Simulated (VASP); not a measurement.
# Ta3H in VASP: further runs

Ta3H is run at these levels: LDA; tasks: single point.

All numbers are computed with VASP 6.6.1; they aren't measurements. Logs are shortened: lines on timing, memory, paths and dates and some standing lists are left out, and cuts for length are marked.

## Step 1: The cell of the first run

The cell holds a slab with vacuum, 8 atoms: a = 4.600 Å, b = 4.600 Å, c = 22.402 Å, α = 90.00°, β = 90.00°, γ = 120.00°.

## Step 2: Single point, LDA

INCAR reads:

```
ALGO = Normal ; DIPOL = 0.5 0.5 0.319
EDIFF = 1E-7 ; ENCUT = 520
IDIPOL = 3 ; ISIF = 2
ISMEAR = 0 ; LASPH = True
LCHARG = True ; LDIPOL = True
LELF = True ; LREAL = False
LVACPOTAV = True ; LVHAR = True
LWAVE = False ; NBANDS = 44
NELM = 80 ; PREC = Accurate
SIGMA = 0.1
```

KPOINTS reads:

```
k-points
0
Gamma
  6 6 1
```

POSCAR reads:

```
Ta3H
1.0
    4.6002247492      0.0000000000      0.0000000000
   -2.3001123746      3.9839114959      0.0000000000
    0.0000000000      0.0000000000     22.4017722044
Ta H
6 2
Direct
    0.6666666667      0.3333333333      0.1785573018
    0.3333333333      0.6666666667      0.2204743848
    0.0000000000      0.0000000000      0.2623914678
    0.6666666667      0.3333333333      0.3016814391
    0.3333333333      0.6666666667      0.3385386112
    0.0000000000      0.0000000000      0.3750494438
    0.1708412725      0.6666666667      0.4379908926
    0.4958253942      0.6666666667      0.4379908926
```

Potentials or basis: VASP PAW LDA potentials, release 64 (Ta_pv, H).

Launch:

```sh
cat potpaw_LDA.64/Ta_pv/POTCAR potpaw_LDA.64/H/POTCAR > POTCAR
mpirun -np 1 vasp_std > vasp.out
```

OUTCAR:

```text
EDIFF = 1E-7
   ENCUT = 520
   ISIF = 2
   ISMEAR = 0
   LASPH = True
   LREAL = False
   NELM = 80
   PREC = Accurate

 ion  position               nearest neighbor table
   1  0.667  0.333  0.179-   4 2.76   2 2.82   2 2.82   2 2.82   3 3.25   3 3.25   3 3.25
   2  0.333  0.667  0.220-   5 2.64   1 2.82   3 2.82   1 2.82   3 2.82   3 2.82   1 2.82   4 3.22
                             4 3.22   4 3.22
   3  0.000  0.000  0.262-   6 2.52   4 2.80   4 2.80   4 2.80   2 2.82   2 2.82   2 2.82   5 3.16
                             5 3.16   5 3.16   1 3.25   1 3.25   1 3.25
   4  0.667  0.333  0.302-   1 2.76   5 2.78   5 2.78   5 2.78   3 2.80   3 2.80   3 2.80   6 3.12
                             6 3.12   6 3.12   2 3.22   2 3.22   2 3.22
   5  0.333  0.667  0.339-   2 2.64   6 2.78   6 2.78   6 2.78   4 2.78   4 2.78   4 2.78   3 3.16
                             3 3.16   3 3.16
   6  0.000  0.000  0.375-   3 2.52   5 2.78   5 2.78   5 2.78   4 3.12   4 3.12   4 3.12
   7  0.171  0.667  0.438-
   8  0.496  0.667  0.438-

  LATTYP: Found a hexagonal cell.
 ALAT       =     4.6002247492
 C/A-ratio  =     4.8697125523

  Lattice vectors:

 A1 = (   4.6002247492,   0.0000000000,   0.0000000000)
 A2 = (  -2.3001123746,   3.9839114959,   0.0000000000)
 A3 = (   0.0000000000,   0.0000000000,  22.4017722044)

Analysis of symmetry for initial positions (statically):
=====================================================================
 Subroutine PRICEL returns:
 Original cell was already a primitive cell.

 Routine SETGRP: Setting up the symmetry group for a
 hexagonal supercell.

 Subroutine GETGRP returns: Found  2 space group operations
 (whereof  2 operations were pure point group operations)
 out of a pool of 24 trial point group operations.

The static configuration has the point symmetry C_1h.

Analysis of symmetry for dynamics (positions and initial velocities):
=====================================================================
 Subroutine PRICEL returns:
 Original cell was already a primitive cell.

 Routine SETGRP: Setting up the symmetry group for a
 hexagonal supercell.

 Subroutine GETGRP returns: Found  2 space group operations
 (whereof  2 operations were pure point group operations)
 out of a pool of 24 trial point group operations.

The dynamic configuration has the point symmetry C_1h.

 Subroutine INISYM returns: Found  2 space group operations
 (whereof  2 operations are pure point group operations),
 and found     1 'primitive' translations

----------------------------------------------------------------------------------------

[... 107 lines left out ...]
   ISMEAR =     0;   SIGMA  =   0.10  broadening in eV -4-tet -1-fermi 0-gaus
   EFERMI_NEDOS =   21; number of points for ismear=-14 and -15
   IALGO  =     38    algorithm
   IMIX   =      4    mixing-type and parameters
     AMIX     =   0.40;   BMIX     =  1.00
     AMIX_MAG =   1.60;   BMIX_MAG =  1.00
  volume/ion in A,a.u.               =      51.32       346.32
  Fermi-wavevector in a.u.,A,eV,Ry     =   0.899057  1.698972 10.997647  0.808304
  Thomas-Fermi vector in A             =   2.021844
   LORBIT       =      0    0 simple, 1 ext, 2 COOP (PROOUT), +10 PAW based schemes
   GGA     = CA    functional components
   LHFCALC =     F    Hartree Fock is set to
   AEXX    =    0.0000 exact exchange contribution
   IVDW    =     0    specifies the selected vdW correction
   LEPSILON=     F    determine dielectric tensor
   LRPA    =     F    only Hartree local field effects (RPA)
 non-spin polarized calculation
 Gauss-broadening in eV      SIGMA  =   0.10
  energy-cutoff  :      520.00
  volume of cell :      410.55
 maximum number of plane-waves:     11105
 NGX is ok and might be reduce to    36

 dipolmoment           0.000000      0.000000     -0.004320 electrons x Angstroem

 number of electron      68.0000006 magnetization

 dipolmoment           0.000000      0.000000      0.089546 electrons x Angstroem

 Free energy of the ion-electron system (eV)
  ---------------------------------------------------
  ext. energy  EPLUGINS =         0.00000000
  ---------------------------------------------------
  free energy    TOTEN  =       -76.12041333 eV

  energy without entropy =      -76.07662529  energy(sigma->0) =      -76.09851931

 E-fermi :  -1.4602     XC(G=0):  -4.5185

 val. band max:       -1.4627247749   @ k =   0.3333   0.3333   0.0000
 cond. band min:      -1.4440822872   @ k =   0.0000   0.0000   0.0000
 fundamental gap:      0.0186424876
 Fermi energy:        -1.4601833056

 k-point     1 :       0.0000    0.0000    0.0000
  band No.  band energies     occupation
      1     -36.0038      2.00000
      2     -35.9007      2.00000
      3     -35.7029      2.00000
      4     -35.7024      2.00000
      5     -35.6170      2.00000
      6     -35.6095      2.00000
[... 600 lines left out ...]
     43       1.0537      0.00000
     44       1.1744      0.00000

------------------------ aborting loop because EDIFF is reached ----------------------------------------

  FORCE on cell =-STRESS in cart. coord.  units (eV):
  Direction    XX          YY          ZZ          XY          YZ          ZX
  --------------------------------------------------------------------------------------
  -------------------------------------------------------------------------------------
  Total       -5.4764477     -4.8679498     -6.2748160      0.0000000      0.2532685      0.0000000
  in kB      -21.3716680    -18.9970237    -24.4872758      0.0000000      0.9883724      0.0000000
  external PRESSURE =     -21.6186558 kB  Pullay stress =       0.0000000 kB

 VOLUME and BASIS-vectors are now :
 -----------------------------------------------------------------------------
  energy-cutoff  :      520.00
  volume of cell :      410.55
      direct lattice vectors                 reciprocal lattice vectors
     4.600224749  0.000000000  0.000000000     0.217380683  0.125504796  0.000000000
    -2.300112375  3.983911496  0.000000000     0.000000000  0.251009592  0.000000000
     0.000000000  0.000000000 22.401772204     0.000000000  0.000000000  0.044639325

 POSITION                                       TOTAL-FORCE (eV/Angst)
 -----------------------------------------------------------------------------------
      2.30011      1.32797      4.00000        -0.000000      0.055706      1.924648
     -0.00000      2.65594      4.93902         0.000000      0.068178     -0.944293
      0.00000      0.00000      5.87803         0.000000      0.025222     -2.082704
      2.30011      1.32797      6.75820         0.000000     -0.232256     -0.220529
     -0.00000      2.65594      7.58386        -0.000000      0.332355      2.868180
      0.00000      0.00000      8.40177        -0.000000     -0.737401      1.504206
     -0.74750      2.65594      9.81177         0.273925      0.244098     -1.524754
      0.74750      2.65594      9.81177        -0.273925      0.244098     -1.524754
 -----------------------------------------------------------------------------------
    total drift:                                0.000000      0.000004      0.000464

  FREE ENERGIE OF THE ION-ELECTRON SYSTEM (eV)
  ---------------------------------------------------
  free  energy   TOTEN  =       -76.1204133292 eV

  energy  without entropy=      -76.0766252879  energy(sigma->0) =      -76.09851931

 vacuum level on the upper side and lower side of the slab         3.172         2.288
```

OSZICAR:

```text
N       E                     dE             d eps       ncg     rms          rms(c)
DAV:   1     0.495697421766E+03    0.49570E+03   -0.37075E+04  1488   0.129E+03
DAV:   2    -0.550335056390E+02   -0.55073E+03   -0.53631E+03  1372   0.329E+02
DAV:   3    -0.819312352404E+02   -0.26898E+02   -0.25948E+02  1400   0.637E+01
[... 27 lines left out ...]
DAV:  31    -0.761204125855E+02   -0.78389E-06   -0.44388E-08   872   0.841E-04    0.167E-04
DAV:  32    -0.761204128882E+02   -0.30271E-06   -0.10727E-08   844   0.273E-04    0.160E-04
DAV:  33    -0.761204131180E+02   -0.22974E-06   -0.69541E-09   800   0.304E-04    0.108E-04
DAV:  34    -0.761204132338E+02   -0.11585E-06   -0.42452E-09   796   0.224E-04    0.656E-05
DAV:  35    -0.761204133292E+02   -0.95337E-07   -0.25431E-09   756   0.138E-04
   1 F= -.76120413E+02 E0= -.76098519E+02  d E =-.437880E-01
```

Run time: 5.1 min. Hardware: 1 thread of Intel Xeon 6975P-C (Granite Rapids), shared host; peak memory 0.47 GiB.

What came out:

```yaml
Free_energy: -76.1204 eV
Largest_force: 2.887 eV/Å
Band_gap_on_the_k_mesh: zero (bands 34 and 35 overlap by 0.16 eV)
```

Forces on the atoms (eV/Å):
```
Ta   0.000  0.056  1.925
Ta   0.000  0.068 -0.944
Ta   0.000  0.025 -2.083
Ta   0.000 -0.232 -0.221
Ta   0.000  0.332  2.868
Ta   0.000 -0.737  1.504
H    0.274  0.244 -1.525
H   -0.274  0.244 -1.525
```

Caveat: spin-orbit coupling is left out, which moves the levels of the heavy elements.

## Step 3: Single point, LDA

INCAR reads:

```
ALGO = Normal ; DIPOL = 0.5 0.5 0.326
EDIFF = 1E-6 ; ENCUT = 520
GGA = CA ; IDIPOL = 3
ISIF = 2 ; ISMEAR = 0
LASPH = T ; LCHARG = T
LDIPOL = T ; LELF = T
LREAL = F ; LVACPOTAV = T
LVHAR = T ; LWAVE = F
NBANDS = 44 ; NELM = 80
PREC = Accurate ; SIGMA = 0.1
```

KPOINTS is that of step 2.

POSCAR, as its differences from that of step 2:

```diff
@@ -14,3 +14,3 @@
     0.0000000000      0.0000000000      0.3750494438
-    0.1708412725      0.6666666667      0.4379908926
-    0.4958253942      0.6666666667      0.4379908926
+    0.1708412725      0.6666666667      0.4665600609
+    0.4958253942      0.6666666667      0.4665600609
```

Potentials or basis: VASP PAW LDA potentials, release 64 (Ta_pv, H).

Launch:

```sh
cat potpaw_LDA.64/Ta_pv/POTCAR potpaw_LDA.64/H/POTCAR > POTCAR
mpirun -np 1 vasp_std > vasp.out
```

It took 4.4 min on 1 thread of Intel Xeon 6975P-C (Granite Rapids), shared host; peak memory 0.47 GiB.

The run converged. Its results:

| Item | Value |
| --- | --- |
| Free energy | -74.5885 eV |
| Largest force | 2.083 eV/Å |
| Band gap on the k mesh | zero (bands 34 and 35 overlap by 0.09 eV) |

Forces in eV/Å, atoms in the order of the input:
```
Ta   0.000  0.062  2.044
Ta   0.000  0.019 -0.635
Ta   0.000 -0.012 -2.083
Ta   0.000  0.009  0.096
Ta   0.000  0.123  1.116
Ta   0.000 -0.462  0.997
H    1.872  0.130 -0.768
H   -1.872  0.130 -0.768
```

Levels at points of the mesh, in eV from the Fermi level:
| k point | band 30 | band 31 | band 32 | band 33 | band 34 | band 35 | band 36 | band 37 | band 38 | band 39 |
| --- | --- | --- | --- | --- | --- | --- | --- | --- | --- | --- |
| (0.00, 0.00, 0.00) | -1.00 | -1.00 | -0.93 | -0.37 | -0.33 | 0.18 | 0.22 | 0.25 | 1.19 | 1.70 |
| (0.50, 0.00, 0.00) | -1.42 | -0.97 | -0.87 | -0.39 | -0.26 | -0.07 | 0.59 | 0.70 | 1.18 | 1.25 |
| (0.00, 0.50, 0.00) | -1.38 | -0.98 | -0.88 | -0.31 | -0.19 | 0.25 | 0.64 | 0.69 | 1.12 | 1.21 |

Caveat: spin-orbit coupling is left out, which moves the levels of the heavy elements.

## Step 4: Single point, LDA

INCAR reads:

```
SYSTEM = Ta3H
ALGO     = Normal         ! electronic algorithm
DIPOL    = 0.5 0.5 0.308
EDIFF    = 1E-6           ! SCF threshold, eV
ENCUT    = 520            ! plane-wave cutoff, eV
IDIPOL   = 3            
ISIF     = 2              ! what is computed and relaxed
ISMEAR   = 0              ! smearing method
LASPH    = .TRUE.         ! aspherical terms in the spheres
LCHARG   = .FALSE.        ! write CHGCAR
LDIPOL   = .TRUE.       
LREAL    = .FALSE.        ! projectors in reciprocal space
LWAVE    = .FALSE.        ! write WAVECAR
NBANDS   = 44             ! bands
NELM     = 100            ! most SCF steps
PREC     = Accurate       ! precision mode
SIGMA    = 0.1            ! smearing width, eV
```

KPOINTS reads:

```
k-points
0
G
  6 6 1
  0 0 0
```

POSCAR, as its differences from that of step 3:

```diff
@@ -14,3 +14,3 @@
     0.0000000000      0.0000000000      0.3750494438
-    0.1708412725      0.6666666667      0.4665600609
-    0.4958253942      0.6666666667      0.4665600609
+    0.1323648915      0.6666666667      0.3951371402
+    0.5343017752      0.6666666667      0.3951371402
```

Potentials or basis: VASP PAW LDA potentials, release 64 (Ta_pv, H).

Launch:

```sh
cat potpaw_LDA.64/Ta_pv/POTCAR potpaw_LDA.64/H/POTCAR > POTCAR
mpirun -np 1 vasp_std > vasp.out
```

OUTCAR:

```text
SYSTEM = Ta3H
   EDIFF = 1E-6
   ENCUT = 520
   ISIF = 2
   ISMEAR = 0
   LASPH = .TRUE.
   LREAL = .FALSE.
   NELM = 100
   PREC = Accurate

 ion  position               nearest neighbor table
   1  0.667  0.333  0.179-   4 2.76   2 2.82   2 2.82   2 2.82   3 3.25   3 3.25   3 3.25
   2  0.333  0.667  0.220-   5 2.64   1 2.82   3 2.82   1 2.82   3 2.82   3 2.82   1 2.82   4 3.22
                             4 3.22   4 3.22
   3  0.000  0.000  0.262-   6 2.52   4 2.80   4 2.80   4 2.80   2 2.82   2 2.82   2 2.82   5 3.16
                             5 3.16   5 3.16   1 3.25   1 3.25   1 3.25
   4  0.667  0.333  0.302-   1 2.76   5 2.78   5 2.78   5 2.78   3 2.80   3 2.80   3 2.80   6 3.12
                             6 3.12   6 3.12   2 3.22   2 3.22   2 3.22
   5  0.333  0.667  0.339-   7 1.57   8 1.57   2 2.64   6 2.78   6 2.78   6 2.78   4 2.78   4 2.78
                             4 2.78   3 3.16   3 3.16   3 3.16
   6  0.000  0.000  0.375-   7 1.96   8 1.96   3 2.52   5 2.78   5 2.78   5 2.78   4 3.12   4 3.12
                             4 3.12
   7  0.132  0.667  0.395-   5 1.57   6 1.96
   8  0.534  0.667  0.395-   5 1.57   6 1.96

  LATTYP: Found a hexagonal cell.
 ALAT       =     4.6002247492
 C/A-ratio  =     4.8697125523

  Lattice vectors:

[... 800 lines left out ...]

------------------------ aborting loop because EDIFF is reached ----------------------------------------

 vacuum level on the upper side and lower side of the slab       (xc-potential included)        -0.094        -0.384

  FORCE on cell =-STRESS in cart. coord.  units (eV):
  Direction    XX          YY          ZZ          XY          YZ          ZX
  --------------------------------------------------------------------------------------
  -------------------------------------------------------------------------------------
  Total        2.6723188     -3.8230344      9.7784617      0.0000000     -0.1526419      0.0000000
  in kB       10.4286416    -14.9192737     38.1601445      0.0000000     -0.5956804      0.0000000
  external PRESSURE =      11.2231708 kB  Pullay stress =       0.0000000 kB

 VOLUME and BASIS-vectors are now :
 -----------------------------------------------------------------------------
  energy-cutoff  :      520.00
  volume of cell :      410.55
      direct lattice vectors                 reciprocal lattice vectors
     4.600224749  0.000000000  0.000000000     0.217380683  0.125504796  0.000000000
    -2.300112375  3.983911496  0.000000000     0.000000000  0.251009592  0.000000000
     0.000000000  0.000000000 22.401772204     0.000000000  0.000000000  0.044639325

 POSITION                                       TOTAL-FORCE (eV/Angst)
 -----------------------------------------------------------------------------------
      2.30011      1.32797      4.00000        -0.000000      0.061906      1.949240
     -0.00000      2.65594      4.93902         0.000000     -0.089630     -1.015287
      0.00000      0.00000      5.87803         0.000000      0.229296     -2.122709
      2.30011      1.32797      6.75820         0.000000     -0.388384     -0.608395
     -0.00000      2.65594      7.58386         0.000000      0.461442     -6.392623
      0.00000      0.00000      8.40177         0.000000     -0.556161      0.826418
     -0.92450      2.65594      8.85177        -2.894886      0.140765      3.681678
      0.92450      2.65594      8.85177         2.894886      0.140765      3.681678
 -----------------------------------------------------------------------------------
    total drift:                                0.000000      0.000034      0.000667

  FREE ENERGIE OF THE ION-ELECTRON SYSTEM (eV)
  ---------------------------------------------------
  free  energy   TOTEN  =       -76.6339210909 eV

  energy  without entropy=      -76.5933158338  energy(sigma->0) =      -76.61361846

 vacuum level on the upper side and lower side of the slab         2.558         2.272
```

stdout:

```text
POSCAR found type information on POSCAR TaH
 POSCAR found :  2 types and       8 ions
 scaLAPACK will be used
 LDA part: xc-table for (Slater(with rela. corr.)+CA(PZ))
 , standard interpolation
 POSCAR, INCAR and KPOINTS ok, starting setup
 FFT: planning ... GRIDC
 FFT: planning ... GRID_SOFT
 FFT: planning ... GRID
 WAVECAR not read
 entering main loop
```

Wall time 4.6 min (1 thread of Intel Xeon 6975P-C (Granite Rapids), shared host); peak memory 0.47 GiB.

What came out:

- Free energy: -76.6339 eV
- Largest force: 6.409 eV/Å
- Band gap on the k mesh: zero (bands 34 and 35 overlap by 0.25 eV)

Forces in eV/Å, atoms in the order of the input:
```
Ta   0.000  0.062  1.949
Ta   0.000 -0.090 -1.015
Ta   0.000  0.229 -2.123
Ta   0.000 -0.388 -0.608
Ta   0.000  0.461 -6.393
Ta   0.000 -0.556  0.826
H   -2.895  0.141  3.682
H    2.895  0.141  3.682
```

Caveat: spin-orbit coupling is left out, which moves the levels of the heavy elements.

## Step 5: Single point, LDA

INCAR reads:

```
ALGO = Normal
DIPOL = 0.5 0.5 0.316
EDIFF = 1E-7
ENCUT = 520
IDIPOL = 3
ISIF = 2
ISMEAR = 0
LASPH = True
LCHARG = False
LDIPOL = True
LREAL = False
LWAVE = False
NBANDS = 44
NELM = 100
PREC = Accurate
SIGMA = 0.1
```

KPOINTS reads:

```
k-points
0
Gamma
  6 6 1
```

POSCAR, as its differences from that of step 4:

```diff
@@ -14,3 +14,3 @@
     0.0000000000      0.0000000000      0.3750494438
-    0.1323648915      0.6666666667      0.3951371402
-    0.5343017752      0.6666666667      0.3951371402
+    0.1323648915      0.6666666667      0.4237063085
+    0.5343017752      0.6666666667      0.4237063085
```

Launch:

```sh
cat potpaw_LDA.64/Ta_pv/POTCAR potpaw_LDA.64/H/POTCAR > POTCAR
mpirun -np 1 vasp_std > vasp.out
```

Run time: 5.3 min. Hardware: 1 thread of Intel Xeon 6975P-C (Granite Rapids), shared host; peak memory 0.47 GiB.

The run converged. Its results:

```yaml
Free_energy: -77.1544 eV
Largest_force: 3.008 eV/Å
Band_gap_on_the_k_mesh: zero (bands 34 and 35 overlap by 0.17 eV)
```

Forces in eV/Å, atoms in the order of the input:
```
Ta   0.000  0.035  1.918
Ta   0.000  0.068 -0.984
Ta   0.000  0.062 -2.228
Ta   0.000 -0.295 -0.504
Ta   0.000  0.489  2.968
Ta   0.000 -0.991  1.652
H   -0.228  0.315 -1.411
H    0.228  0.315 -1.411
```

Levels at points of the mesh, in eV from the Fermi level:
| k point | band 30 | band 31 | band 32 | band 33 | band 34 | band 35 | band 36 | band 37 | band 38 | band 39 |
| --- | --- | --- | --- | --- | --- | --- | --- | --- | --- | --- |
| (0.00, 0.00, 0.00) | -1.39 | -1.03 | -0.66 | -0.61 | -0.42 | -0.06 | 0.16 | 0.19 | 1.53 | 1.89 |
| (0.50, 0.00, 0.00) | -1.55 | -1.06 | -0.86 | -0.41 | -0.16 | 0.03 | 0.55 | 0.73 | 1.13 | 1.40 |
| (0.00, 0.50, 0.00) | -1.43 | -1.36 | -0.88 | -0.73 | -0.01 | 0.03 | 0.19 | 0.80 | 1.15 | 1.68 |

Caveat: spin-orbit coupling is left out, which moves the levels of the heavy elements.

## Step 6: Overview

```csv
cell,gap on the mesh (eV),largest force (eV/Å)
"as given, atomic positions A",none,2.89
"as given, atomic positions B",none,2.08
"as given, atomic positions C",none,6.41
"as given, atomic positions D",none,3.01
```

Alike in all rows: task single point; level LDA; potentials or basis VASP PAW LDA potentials, release 64 (Ta_pv, H); no spin polarisation; k mesh 6 × 6 × 1; cutoff (eV) 520; smearing gaussian 0.1 eV.

Caveats: spin-orbit coupling is left out, which moves the levels of the heavy elements.

Total energies depend on the potentials used, so only differences within one code and one set of settings carry meaning.

The gap in the log of VASP goes by the Fermi energy; the results here count the filled bands.